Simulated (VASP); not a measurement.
## BN: single point with PBE

BN:

```
CELL_PARAMETERS angstrom
7.46503 0.00000 0.00000
-3.73252 6.46491 0.00000
0.00000 0.00000 6.49548
ATOMIC_POSITIONS crystal
B 0.11120 0.22214 0.25000
B 0.22214 0.11120 0.75000
B 0.11120 0.55547 0.25000
B 0.22214 0.44453 0.75000
B 0.11120 0.88880 0.25000
B 0.22214 0.77786 0.75000
B 0.44453 0.22214 0.25000
B 0.55547 0.11120 0.75000
B 0.44453 0.55547 0.25000
B 0.55547 0.44453 0.75000
B 0.44453 0.88880 0.25000
B 0.55547 0.77786 0.75000
B 0.77786 0.22214 0.25000
B 0.88880 0.11120 0.75000
B 0.77786 0.55547 0.25000
B 0.88880 0.44453 0.75000
B 0.77786 0.88880 0.25000
B 0.88880 0.77786 0.75000
N 0.11141 0.22193 0.75000
N 0.22193 0.11141 0.25000
N 0.11141 0.55526 0.75000
N 0.22193 0.44474 0.25000
N 0.11141 0.88859 0.75000
N 0.22193 0.77807 0.25000
N 0.44474 0.22193 0.75000
N 0.55526 0.11141 0.25000
N 0.44474 0.55526 0.75000
N 0.55526 0.44474 0.25000
N 0.44474 0.88859 0.75000
N 0.55526 0.77807 0.25000
N 0.77807 0.22193 0.75000
N 0.88859 0.11141 0.25000
N 0.77807 0.55526 0.75000
N 0.88859 0.44474 0.25000
N 0.77807 0.88859 0.75000
N 0.88859 0.77807 0.25000
```

| Item | Value |
| --- | --- |
| Program | VASP 6.6.1 |
| Task | single point |
| Functional | PBE |
| Potentials or basis | VASP PAW PBE potentials, release 64 (B, N) |
| Cutoff | 700 eV |
| k mesh | 1 × 1 × 1, shifted |
| Occupations | fermi-dirac, width 0.01 eV |
| Spin | no spin polarisation |

* Pressure: 8.6 GPa
* Largest force: 0.004 eV/Å
* Band gap on the k mesh: 4.80 eV

Forces on the atoms (eV/Å):
```
B   -0.001 -0.002  0.000
B   -0.001 -0.002  0.000
B   -0.001  0.000  0.000
B    0.000 -0.001  0.000
B   -0.002  0.001  0.000
B   -0.001  0.001  0.000
B   -0.001 -0.001  0.000
B    0.000 -0.001  0.000
B    0.000  0.000  0.000
B    0.000  0.000  0.000
B    0.000  0.001  0.000
B    0.001  0.000  0.000
B    0.001 -0.001  0.000
B    0.002 -0.001  0.000
B    0.000  0.001  0.000
B    0.001  0.000  0.000
B    0.001  0.002  0.000
B    0.001  0.002  0.000
N   -0.001 -0.004  0.000
N   -0.003 -0.002  0.000
N   -0.002 -0.001  0.000
N   -0.001  0.000  0.000
N   -0.002  0.001  0.000
N    0.000  0.000  0.000
N    0.000 -0.001  0.000
N    0.000 -0.002  0.000
N    0.001 -0.001  0.000
N   -0.001  0.001  0.000
N    0.000  0.002  0.000
N    0.000  0.001  0.000
N    0.000  0.000  0.000
N    0.002 -0.001  0.000
N    0.001  0.000  0.000
N    0.002  0.001  0.000
N    0.003  0.002  0.000
N    0.001  0.004  0.000
```

Stress tensor (GPa, compression positive):
```
11.11  0.14 -0.03
 0.14 11.27 -0.06
-0.03 -0.06  3.51
```

Levels at points of the mesh, in eV from the valence-band top:
```tsv
k point	band 68	band 69	band 70	band 71	band 72	band 73	band 74	band 75	band 76	band 77
(0.25, 0.25, 0.25)	-0.66	-0.40	-0.33	-0.33	0.00	4.80	4.89	4.89	5.53	5.87
```

Run time: 2.5 min on 1 thread of Intel Xeon 8259CL, with other jobs on the host, peak memory 0.48 GiB.

Caveat: the stress differs along the axes, from 4 to 11 GPa; a shifted mesh leaves out Γ, where band edges can lie; this functional lacks dispersion, which binds layers or chains, so the pressure and a relaxed spacing across them are unreliable. A k mesh can miss the band edges.
